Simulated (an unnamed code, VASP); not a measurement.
ScBiTe3 in VASP and in the unnamed code

The input INCAR:

```
  ALGO = Normal
  EDIFF = 1E-7
  ENCUT = 520
  GGA = PE
  ISIF = 2
  ISMEAR = 0
  ISPIN = 2
  LASPH = T
  LCHARG = T
  LELF = T
  LMAXMIX = 4
  LORBIT = 11
  LREAL = F
  LVHAR = T
  LWAVE = F
  MAGMOM = 1 0 0 0 0
  NBANDS = 34
  NELM = 150
  PREC = Accurate
  SIGMA = 0.1
```

Contents of KPOINTS:

```
k-points
0
Gamma
  4 4 4
```

Contents of POSCAR:

```
ScBiTe3
1.0
    6.0769414318      0.0000000000      0.0000000000
    0.0000000000      6.0769414318      0.0000000000
    0.0000000000      0.0000000000      5.5259797817
Sc Bi Te
1 1 3
Direct
    0.5000000000      0.5000000000      0.0000000000
    0.0000000000      0.0000000000      0.0000000000
    0.0000000000      0.5000000000      0.0000000000
    0.5000000000      0.0000000000      0.0000000000
    0.5000000000      0.5000000000      0.5000000000
```

Input for the unnamed code:

```yaml
crystal:
  lattice:
    - [6.0769414318, 0.0, 0.0]
    - [0.0, 6.0769414318, 0.0]
    - [0.0, 0.0, 5.5259797817]
  atoms:
    - { symbol: Sc, position: [0.5, 0.5, 0.0], spin: 1.0 }
    - { symbol: Bi, position: [0.0, 0.0, 0.0] }
    - { symbol: Te, position: [0.0, 0.5, 0.0] }
    - { symbol: Te, position: [0.5, 0.0, 0.0] }
    - { symbol: Te, position: [0.5, 0.5, 0.5] }
basis:
  ecutwfc: 420
kpoints:
  mp_grid: { grid: [4, 4, 4] }
hamiltonian:
  xc: pbe
scf:
  occupations: { method: gaussian, width: 0.1 }
  lower_state_search: "off"
output:
  forces: true
  stress: true
  eigenvalues: true
  populations: true
magnetization:
  spin_polarized: true
```

Alike in both runs: task single point; functional PBE; k mesh 4 × 4 × 4; occupations gaussian, width 0.1 eV; collinear spin.

|  | VASP | unnamed code |
| --- | --- | --- |
| version | VASP 6.6.1 | unnamed code |
| potentials or method | VASP PAW PBE potentials, release 64 (Sc_sv, Bi_d, Te) | scalar-relativistic, plane waves, PAW |
| plane-wave cutoff (eV) | 520 | 420 |
| valence electrons in the cell | 44 | 74 |

The unnamed code gave:

```
gap on the k mesh at the Fermi level (eV)                     : none
pressure (GPa)                                                : -0.2
traceless stress, the component that is largest in VASP (GPa) : -0.07
net moment per atom (μB)                                      : 0.00
```

Q: Estimate VASP's values.

A: gap on the k mesh at the Fermi level (eV): none; pressure (GPa): -0.1; traceless stress, the component that is largest in VASP (GPa): -0.04; net moment per atom (μB): 0.00.

A gap of «none» marks a metal or a gap that the smearing closes. With one functional, cell and mesh, what is left measures potentials, basis and numerics. VASP's potentials hold 44 valence electrons a cell and the unnamed code's 74, so a difference there can come from the potentials and not from the codes. The unnamed code's warnings: seeded moment not kept.

Neither program's run includes spin-orbit coupling.

How long it took:

- unnamed code: 56 s of wall time on 1 thread of an Arm Neoverse V2, started by `dft run input.yaml --threads 1 --pin off --max-ram 2560MiB --backend cpu --events-out ev --progress --plain --runs-dir out`.

Each time is that of a single run on a shared host, so it is rough. A run may also have computed things that aren't shown. The unnamed code was a development build.
